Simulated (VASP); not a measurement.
Runs of VASP 6.6.1 on BeS. The structure is that of space group F-43m (No. 216), or close to it. The cells are those of the table. 

```csv
level,cell,k mesh,smearing,grid for exact exchange (PRECFOCK),share of exact exchange,screening parameter,gap on the mesh (eV),pressure (GPa)
r2SCAN,"a = 3.483, b = 3.483, c = 3.443 Å, angles 60.4, 60.4, 59.2°, 2 atoms",10 × 10 × 10,gaussian 0.01 eV,-,-,-,(a),-1.9
HSE06,"a = 3.483, b = 3.483, c = 3.443 Å, angles 60.4, 60.4, 59.2°, 2 atoms",6 × 6 × 6,gaussian 0.01 eV,Normal,0.25,0.2079 1/Å,4.03,-3.2
r2SCAN,"a = 3.297 Å, angles 60.0°, 2 atoms",10 × 10 × 10,gaussian 0.01 eV,-,-,-,3.27,16.3
PBE,"a = 3.483, b = 3.483, c = 3.443 Å, angles 60.4, 60.4, 59.2°, 2 atoms",10 × 10 × 10,fermi-dirac 0.02 eV,-,-,-,3.09,(c)
PBE,"a = 3.297 Å, angles 60.0°, 2 atoms",10 × 10 × 10,fermi-dirac 0.02 eV,-,-,-,2.81,16.0
HSE06,"a = 3.297 Å, angles 60.0°, 2 atoms",6 × 6 × 6,gaussian 0.01 eV,Normal,0.25,0.2079 1/Å,(b),14.6
```

Alike in all rows: task single point; potentials or basis VASP PAW PBE potentials, release 64 (Be, S); no spin polarisation; cutoff (eV) 520.

Fill in the values left out.

(a) 3.55; (b) 3.74; (c) -1.7.

Caveats: the PAW data sets were made with another functional, which shifts forces and pressure a little (at least some runs); the cell stands under pressure (at least some runs); the cell stands under tension (at least some runs).

A k mesh can miss the band edges.

Wall time of the runs with 2 atoms in the input: PBE single point (2 runs), 21 to 42 s each; r2SCAN single point (2 runs), 87 s to 2.6 min each; HSE06 single point (2 runs), 12 to 14 min each. They ran on one MPI rank of Intel Xeon Platinum 8488C (Sapphire Rapids). Launch command: `mpirun -np 1 vasp_std > vasp.out`. The times give a sense of scale, and aren't a controlled comparison. The hosts were shared with other jobs, which can slow a run.
